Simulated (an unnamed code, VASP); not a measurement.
**AlH2 in VASP and in the unnamed code**

INCAR

```
SYSTEM = AlH2
PREC = Accurate ; ENCUT = 910
EDIFF = 1E-7 ; ISMEAR = 0
SIGMA = 0.1 ; LREAL = .FALSE.
LASPH = .TRUE. ; NELM = 120
ALGO = Normal ; ISIF = 3
LWAVE = .FALSE. ; LCHARG = .FALSE.
GGA = PE ; IBRION = 2
NSW = 90 ; EDIFFG = -0.04
GGA_COMPAT = .FALSE. ; NELMIN = 4
```

File KPOINTS:

```
regular mesh
0
G
  6 6 6
  0 0 0
```

The input POSCAR:

```
AlH2
1.0
    3.1372985900      0.0000000000      0.0000000000
   -1.5686493000      2.7169802800      0.0000000000
    0.0000000000      0.0000000000      3.6866398400
Al H
1 2
Direct
    0.6666666700      0.3333333300      0.0000000000
    0.3333333300      0.6666666700      0.1725413700
    0.3333333300      0.6666666700      0.8274586300
```

Input for the unnamed code:

```yaml
crystal:
  lattice:
    - [3.13729859, 0.0, 0.0]
    - [-1.5686493, 2.71698028, 0.0]
    - [0.0, 0.0, 3.68663984]
  atoms:
    - { symbol: Al, position: [0.66666667, 0.33333333, 0.0] }
    - { symbol: H, position: [0.33333333, 0.66666667, 0.17254137] }
    - { symbol: H, position: [0.33333333, 0.66666667, 0.82745863] }
basis:
  ecutwfc: 420
kpoints:
  mp_grid: { grid: [6, 6, 6] }
hamiltonian:
  xc: pbe
scf:
  occupations: { method: gaussian, width: 0.1 }
  lower_state_search: "off"
output:
  forces: true
  stress: true
  eigenvalues: true
relax:
  adjacent_minimum: "off"
  f_tol: 0.04
  max_steps: 70
  cell: { stress_tol: 0.4 }
```

Alike in both runs: task relaxation of cell and atoms; functional PBE; k mesh 6 × 6 × 6; occupations gaussian, width 0.1 eV; no spin polarisation.

|  | VASP | unnamed code |
| --- | --- | --- |
| version | VASP 6.6.1 | unnamed code |
| potentials or method | VASP PAW PBE potentials, release 64 (Al, H_h), cutoff 910 eV | scalar-relativistic, plane waves, PAW |
| valence electrons in the cell | 5 | 5 |

The unnamed code gave:

- gap on the k mesh at the Fermi level, each at its own relaxed structure (eV): none
- relaxed volume (Å³/atom): 10.53
- relaxed cell length with the largest relative difference (Å): 4.876

Which values does VASP return?

gap on the k mesh at the Fermi level, each at its own relaxed structure (eV): none; relaxed volume (Å³/atom): 8.72; relaxed cell length with the largest relative difference (Å): 3.947.

A gap of «none» marks a metal or a gap that the smearing closes. One of these differences is far larger than is usual between the two programs; its cause wasn't traced.

The k mesh is coarse, so the values compare programs but aren't converged. Noted on VASP's run: the volume moved by over 15 %.

Time and hardware:

|  | VASP | unnamed code |
| --- | --- | --- |
| wall time | not given | 30 s |
| run on | 1 core | 1 thread |
| processor | AMD EPYC 7R43 (Zen 3) | Intel Xeon at 2.5 GHz (Skylake/Cascade Lake) |
| launch command | `mpirun -np 1 vasp_std > vasp.out` | `dft run input.yaml --threads 1 --pin off --max-ram 2560MiB --backend cpu --events-out ev --progress --plain --runs-dir out` |

Each time is that of a single run on a shared host, so it is rough. The unnamed code's time covers its whole relaxation, of 14 steps. The unnamed code was a development build. These times show the scale of the cost.
